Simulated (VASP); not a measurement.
# NbH2 (R3m) in VASP: notebook

NbH2 is run at these levels: r2SCAN; tasks: electric field gradients.

All numbers are computed with VASP 6.6.1; they aren't measurements. Logs are shortened: lines on timing, memory, paths and dates and some standing lists are left out, and cuts for length are marked.

## (1) The cell of the first run

It takes space group R3m (No. 160, trigonal). Conventional cell: a = 3.231 Å, b = 3.231 Å, c = 7.914 Å, α = 90.00°, β = 90.00°, γ = 120.00°. Within 2.2 Å of Nb (site symmetry 3m) lie 8 H at 1.68 to 2.13 Å. H (site symmetry 3m) has 4 Nb at 1.68 to 2.10 Å and 6 H at 2.20 to 2.37 Å within 2.4 Å. Within 2.6 Å of H (site symmetry 3m) lie 4 Nb at 1.93 to 2.13 Å and 6 H at 2.20 to 2.37 Å.

## (2) Electric field gradients, r2SCAN (shortest bond scaled by 0.85)

POSCAR reads:

```
NbH2
1.0
    0.0000000000      2.2845582332      2.2845582332
    2.2845582332      0.0000000000      2.2845582332
    2.2845582332      2.2845582332      0.0000000000
Nb H
1 2
Direct
   -0.0562500000      0.0187500000      0.0187500000
    0.3062500000      0.2312500000      0.2312500000
    0.7500000000      0.7500000000      0.7500000000
```

INCAR.step1 reads:

```
SYSTEM = NbH2
PREC = Accurate ; ENCUT = 520
ISMEAR = -1 ; SIGMA = 0.05
LREAL = .FALSE. ; LASPH = .TRUE.
NELM = 60 ; NBANDS = 14
GGA = PE ; ALGO = Normal
EDIFF = 1E-4 ; LWAVE = .TRUE.
LCHARG = .FALSE.
```

INCAR.step2 reads:

```
SYSTEM = NbH2
PREC = Accurate ; ENCUT = 520
EDIFF = 1E-8 ; ISMEAR = -1
SIGMA = 0.05 ; LREAL = .FALSE.
LASPH = .TRUE. ; NELM = 60
ALGO = Normal ; ISIF = 2
LWAVE = .FALSE. ; LCHARG = .FALSE.
METAGGA = R2SCAN ; LMIXTAU = .TRUE.
LEFG = .TRUE. ; NBANDS = 14
ISTART = 1
```

KPOINTS reads:

```
regular mesh
0
G
  10 10 10
  0 0 0
```

Potentials or basis: VASP PAW PBE potentials, release 64 (Nb_sv, H).

The run is started by

```
> cat potpaw_PBE.64/Nb_sv/POTCAR potpaw_PBE.64/H/POTCAR > POTCAR
> cp INCAR.step1 INCAR
> mpirun -np 1 vasp_std > vasp.out
> cp INCAR.step2 INCAR
> mpirun -np 1 vasp_std > vasp.out
```

OUTCAR:

```text
SYSTEM = NbH2
   PREC = Accurate
   ENCUT = 520
   EDIFF = 1E-8
   ISMEAR = -1
   LREAL = .FALSE.
   LASPH = .TRUE.
   NELM = 60
   ISIF = 2
   METAGGA = R2SCAN
   ISTART = 1

 ion  position               nearest neighbor table
   1  0.944  0.019  0.019-   2 1.68   3 1.93   3 1.93   3 1.93
   2  0.306  0.231  0.231-   1 1.68
   3  0.750  0.750  0.750-   1 1.93   1 1.93   1 1.93

  LATTYP: Found a face centered cubic cell.
 ALAT       =     4.5691164664

  Lattice vectors:

 A1 = (   0.0000000000,   2.2845582332,   2.2845582332)
 A2 = (   2.2845582332,   0.0000000000,   2.2845582332)
 A3 = (   2.2845582332,   2.2845582332,   0.0000000000)

Analysis of symmetry for initial positions (statically):
=====================================================================
 Subroutine PRICEL returns:
 Original cell was already a primitive cell.

 Routine SETGRP: Setting up the symmetry group for a
 face centered cubic supercell.

 Subroutine GETGRP returns: Found  6 space group operations
 (whereof  6 operations were pure point group operations)
 out of a pool of 48 trial point group operations.

The static configuration has the point symmetry C_3v.

Analysis of symmetry for dynamics (positions and initial velocities):
=====================================================================
 Subroutine PRICEL returns:
 Original cell was already a primitive cell.

 Routine SETGRP: Setting up the symmetry group for a
 face centered cubic supercell.

 Subroutine GETGRP returns: Found  6 space group operations
 (whereof  6 operations were pure point group operations)
 out of a pool of 48 trial point group operations.

The dynamic configuration has the point symmetry C_3v.

 Subroutine INISYM returns: Found  6 space group operations
 (whereof  6 operations are pure point group operations),
 and found     1 'primitive' translations

----------------------------------------------------------------------------------------

                                     Primitive cell

  volume of cell :      23.8472

  direct lattice vectors                    reciprocal lattice vectors
     0.000000000  2.284558233  2.284558233    -0.218860694  0.218860694  0.218860694
     2.284558233  0.000000000  2.284558233     0.218860694 -0.218860694  0.218860694
     2.284558233  2.284558233  0.000000000     0.218860694  0.218860694 -0.218860694

  length of vectors
     3.230853237  3.230853237  3.230853237     0.379077841  0.379077841  0.379077841

  position of ions in fractional coordinates (direct lattice)
     0.943750000  0.018750000  0.018750000
     0.306250000  0.231250000  0.231250000
     0.750000000  0.750000000  0.750000000

  ion indices of the primitive-cell ions
   primitive index   ion index
                 1           1
                 2           2
                 3           3

----------------------------------------------------------------------------------------

 KPOINTS: regular mesh

Automatic generation of k-mesh.
 Grid dimensions read from file:
 generate k-points for:   10   10   10

 Generating k-lattice:

  Cartesian coordinates                     Fractional coordinates (reciprocal lattice)
    -0.021886069  0.021886069  0.021886069     0.100000000  0.000000000  0.000000000
     0.021886069 -0.021886069  0.021886069     0.000000000  0.100000000  0.000000000
     0.021886069  0.021886069 -0.021886069     0.000000000  0.000000000  0.100000000

  Length of vectors
     0.037907784  0.037907784  0.037907784

  Shift w.r.t. Gamma in fractional coordinates (k-lattice)
     0.000000000  0.000000000  0.000000000

 Subroutine IBZKPT returns following result:
 ===========================================

 Found    116 irreducible k-points:

 Following reciprocal coordinates:
            Coordinates               Weight
  0.000000  0.000000  0.000000      1.000000
  0.100000  0.000000  0.000000      2.000000
  0.000000  0.100000  0.000000      6.000000
  0.200000  0.000000  0.000000      2.000000
  0.000000  0.200000  0.000000      6.000000
  0.300000  0.000000  0.000000      2.000000
[... 16 lines left out ...]
  0.000000  0.500000  0.100000     12.000000
  0.100000  0.000000  0.500000      6.000000
 [... further k-points ...]
   k-points           NKPTS =    116   k-points in BZ     NKDIM =    116   number of bands    NBANDS=     14
   number of dos      NEDOS =    301   number of ions     NIONS =      3
   total plane-waves  NPLWV =  13824
   dimension x,y,z NGX =    24 NGY =   24 NGZ =   24
   dimension x,y,z NGXF=    48 NGYF=   48 NGZF=   48
   ions per type =               1   2
   NGX,Y,Z   is equivalent  to a cutoff of  12.35, 12.35, 12.35 a.u.
   NGXF,Y,Z  is equivalent  to a cutoff of  24.70, 24.70, 24.70 a.u.
 SYSTEM =  NbH2
   PREC   = accura    normal or accurate (medium, high low for compatibility)
   ISTART =      1    job   : 0-new  1-cont  2-samecut
   ICHARG =      0    charge: 1-file 2-atom 10-const
   ISPIN  =      1    spin polarized calculation?
   LNONCOLLINEAR =      F non collinear calculations
   LSORBIT =      F    spin-orbit coupling
   LASPH  =      T    aspherical Exc in radial PAW
   ENCUT  =  520.0 eV  38.22 Ry    6.18 a.u.   6.01  6.01  6.01*2*pi/ulx,y,z
   NELM   =     60;   NELMIN=  2; NELMDL=  0     # of ELM steps
   EDIFF  = 0.1E-07   stopping-criterion for ELM
   LREAL  =      F    real-space projection
   EDIFFG = 0.1E-06   stopping-criterion for IOM
   NSW    =      0    number of steps for IOM
   IBRION =     -1    ionic relax: 0-MD 1-quasi-New 2-CG
   NFREE  =      0    steps in history (QN), initial steepest desc. (CG)
   ISIF   =      2    stress and relaxation
   ISYM   =      2    0-nonsym 1-usesym 2-fastsym
   POTIM  = 0.5000    time-step for ionic-motion
   TEBEG  =    0.0;   TEEND  =   0.0 temperature during run
   PSTRESS=    0.0 pullay stress
   NELECT =      15.0000    total number of electrons
   NUPDOWN=      -1.0000    fix difference up-down
   EMIN   =  10.00;   EMAX   =-10.00  energy-range for DOS
   EFERMI =   0.00;   METHOD = LEGACY
   ISMEAR =    -1;   SIGMA  =   0.05  broadening in eV -4-tet -1-fermi 0-gaus
   EFERMI_NEDOS =   21; number of points for ismear=-14 and -15
   IALGO  =     38    algorithm
   IMIX   =      4    mixing-type and parameters
     AMIX     =   0.40;   BMIX     =  1.00
     AMIX_MAG =   1.60;   BMIX_MAG =  1.00
  volume/ion in A,a.u.               =       7.95        53.64
  Fermi-wavevector in a.u.,A,eV,Ry     =   1.402683  2.650687 26.769748  1.967521
  Thomas-Fermi vector in A             =   2.525421
   LORBIT       =      0    0 simple, 1 ext, 2 COOP (PROOUT), +10 PAW based schemes
   METAGGA = R2SCAN    functional components
   LHFCALC =     F    Hartree Fock is set to
   AEXX    =    0.0000 exact exchange contribution
   IVDW    =     0    specifies the selected vdW correction
   LEPSILON=     F    determine dielectric tensor
   LRPA    =     F    only Hartree local field effects (RPA)
 non-spin polarized calculation
  energy-cutoff  :      520.00
  volume of cell :       23.85
 maximum number of plane-waves:       656
   NGX = 13   NGY = 13   NGZ = 13

 number of electron      15.0000000 magnetization

 Free energy of the ion-electron system (eV)
  ---------------------------------------------------
  ext. energy  EPLUGINS =         0.00000000
  ---------------------------------------------------
  free energy    TOTEN  =       -32.23894865 eV

  energy without entropy =      -32.23461925  energy(sigma->0) =      -32.23678395

 E-fermi :   9.9722     XC(G=0): -12.8949

 val. band max:        9.9248199221   @ k =   0.2000   0.0000   0.3000
 cond. band min:       9.9809945590   @ k =   0.3000   0.2000   0.0000
 fundamental gap:      0.0561746369
 Fermi energy:         9.9722352751

 k-point     1 :       0.0000    0.0000    0.0000
  band No.  band energies     occupation
      1     -47.3378      2.00000
      2     -22.4529      2.00000
      3     -22.3753      2.00000
      4     -22.3753      2.00000
      5      -1.2567      2.00000
      6       6.5184      2.00000
      7       8.6650      2.00000
      8       8.6650      2.00000
      9      10.7655      0.00000
     10      11.2931      0.00000
     11      11.2931      0.00000
     12      22.2449      0.00000
     13      24.0130      0.00000
     14      24.0130      0.00000

 k-point     2 :       0.1000    0.0000    0.0000
  band No.  band energies     occupation
      1     -47.3290      2.00000
      2     -22.5276      2.00000
      3     -22.3840      2.00000
      4     -22.3840      2.00000
      5      -0.9559      2.00000
      6       5.7560      2.00000
      7       8.8116      2.00000
      8       8.8116      2.00000
      9      11.1778      0.00000
     10      11.1778      0.00000
     11      11.8906      0.00000
     12      20.7949      0.00000
     13      24.5567      0.00000
     14      24.5567      0.00000

 k-point     3 :       0.0000    0.1000    0.0000
  band No.  band energies     occupation
      1     -47.3292      2.00000
      2     -22.4808      2.00000
      3     -22.4278      2.00000
      4     -22.3838      2.00000
      5      -0.9853      2.00000
      6       5.9402      2.00000
      7       8.5686      2.00000
      8       8.7956      2.00000
      9      11.1714      0.00000
     10      11.1904      0.00000
     11      11.9142      0.00000
     12      20.9280      0.00000
     13      24.2699      0.00000
     14      24.5583      0.00000
[... 324 lines left out ...]
 k-point    23 :       0.0000    0.5000    0.1000
  band No.  band energies     occupation
      1     -47.2441      2.00000
      2     -23.0704      2.00000
      3     -22.5610      2.00000
      4     -22.4959      2.00000
      5       1.3113      2.00000
      6       4.2929      2.00000
      7       8.3862      2.00000
      8       9.0003      2.00000
      9      12.4609      0.00000
     10      12.8495      0.00000
     11      16.0353      0.00000
     12      16.5888      0.00000
     13      20.6119      0.00000
     14      22.8028      0.00000

 k-point    24 :       0.1000    0.0000    0.5000
  band No.  band energies     occupation
      1     -47.2441      2.00000
      2     -23.0652      2.00000
      3     -22.5850      2.00000
      4     -22.4773      2.00000
      5       1.3382      2.00000
      6       4.2438      2.00000
      7       8.4000      2.00000
      8       8.9878      2.00000
      9      12.5907      0.00000
     10      12.7621      0.00000
     11      16.0227      0.00000
     12      16.5965      0.00000
     13      20.5360      0.00000
     14      22.8688      0.00000

 [... further k-points ...]

------------------------ aborting loop because EDIFF is reached ----------------------------------------

  FORCE on cell =-STRESS in cart. coord.  units (eV):
  Direction    XX          YY          ZZ          XY          YZ          ZX
  --------------------------------------------------------------------------------------
  -------------------------------------------------------------------------------------
  Total        0.2947446      0.2947446      0.2947446     -0.9166775      0.9166775     -0.9166775
  in kB       19.8024842     19.8024842     19.8024842    -61.5871973     61.5871973    -61.5871973
  external PRESSURE =      19.8024842 kB  Pullay stress =       0.0000000 kB

 VOLUME and BASIS-vectors are now :
 -----------------------------------------------------------------------------
  energy-cutoff  :      520.00
  volume of cell :       23.85
      direct lattice vectors                 reciprocal lattice vectors
     0.000000000  2.284558233  2.284558233    -0.218860694  0.218860694  0.218860694
     2.284558233  0.000000000  2.284558233     0.218860694 -0.218860694  0.218860694
     2.284558233  2.284558233  0.000000000     0.218860694  0.218860694 -0.218860694

 POSITION                                       TOTAL-FORCE (eV/Angst)
 -----------------------------------------------------------------------------------
      0.08567      2.19889      2.19889        -1.727093      1.727093      1.727093
      1.05661      1.22795      1.22795         1.534715     -1.534715     -1.534715
      3.42684      3.42684      3.42684         0.192378     -0.192378     -0.192378
 -----------------------------------------------------------------------------------
    total drift:                               -0.000226      0.000225      0.000225

  FREE ENERGIE OF THE ION-ELECTRON SYSTEM (eV)
  ---------------------------------------------------
  free  energy   TOTEN  =       -32.2389486491 eV

  energy  without entropy=      -32.2346192521  energy(sigma->0) =      -32.23678395

 Electric field gradients (V/A^2)
---------------------------------------------------------------------
 ion       V_xx      V_yy      V_zz      V_xy      V_xz      V_yz
---------------------------------------------------------------------
   1       0.000    -0.000    -0.000    20.499    20.499   -20.500
   2      -0.000     0.000     0.000    -6.041    -6.041     6.039
   3      -0.000     0.000     0.000     1.716     1.716    -1.719
---------------------------------------------------------------------

 Electric field gradients after diagonalization (V/A^2)
 (convention: |V_zz| > |V_xx| > |V_yy|)
----------------------------------------------------------------------
 ion       V_xx      V_yy      V_zz     asymmetry (V_yy - V_xx)/ V_zz
----------------------------------------------------------------------
   1      20.500    20.499   -40.998       0.000
   2      -6.042    -6.039    12.081       0.000
   3       1.719     1.715    -3.434       0.001
----------------------------------------------------------------------

           NMR quadrupolar parameters

 Cq : quadrupolar parameter    Cq=e*Q*V_zz/h
 eta: asymmetry parameters     (V_yy - V_xx)/ V_zz
 Q  : nuclear electric quadrupole moment in mb (millibarn)
----------------------------------------------------------------------
 ion       Cq(MHz)       eta       Q (mb)
----------------------------------------------------------------------
   1      -0.099       0.000       1.000
   2       0.029       0.000       1.000
   3      -0.008       0.001       1.000
----------------------------------------------------------------------
```

Wall time 99 s (1 thread of AMD EPYC 9R45 (Zen 5), shared host); peak memory 0.14 GiB.

Results:

- Free energy: -32.2389 eV
- Pressure: 2.0 GPa
- Largest force: 2.991 eV/Å
- Band gap on the k mesh: zero (an odd number of electrons rules out a gap without spin polarisation)
- Largest electric field gradient by atom: Nb -41.0; H +12.1, -3.4 V/Å²

Forces on the atoms (eV/Å):
```
Nb  -1.727  1.727  1.727
H    1.535 -1.535 -1.535
H    0.192 -0.192 -0.192
```

Stress tensor (GPa, compression positive):
```
 1.98 -6.16 -6.16
-6.16  1.98  6.16
-6.16  6.16  1.98
```

Levels at points of the mesh, in eV from the Fermi level:
| k point | band 4 | band 5 | band 6 | band 7 | band 8 | band 9 | band 10 | band 11 | band 12 | band 13 |
| --- | --- | --- | --- | --- | --- | --- | --- | --- | --- | --- |
| (0.00, 0.00, 0.00) | -32.35 | -11.23 | -3.45 | -1.31 | -1.31 | 0.79 | 1.32 | 1.32 | 12.27 | 14.04 |
| (0.50, 0.00, 0.00) | -32.44 | -8.71 | -5.52 | -1.14 | -1.14 | 2.76 | 2.76 | 4.93 | 7.00 | 12.56 |
| (0.00, 0.50, 0.00) | -32.44 | -8.87 | -5.46 | -1.24 | -1.18 | 2.54 | 2.77 | 5.48 | 6.46 | 11.25 |
| (0.50, 0.50, 0.00) | -32.58 | -7.94 | -5.72 | -4.17 | 2.82 | 2.90 | 3.05 | 6.78 | 7.49 | 8.79 |

Electric field gradients, principal values (V/Å²):
```
atom   least  middle  greatest (by size)
1 Nb  20.499  20.500             -40.998
 2 H  -6.039  -6.042              12.081
 3 H   1.715   1.719              -3.434
```

Caveat: the cell differs from its parent crystal (shortest bond scaled by 0.85); without QUAD_EFG the Cq values of the log hold for a quadrupole moment of 1 mb, not for the nuclei; the PAW data sets were made with another functional, which shifts forces and pressure a little.

(Continued in part 2 of 2.)
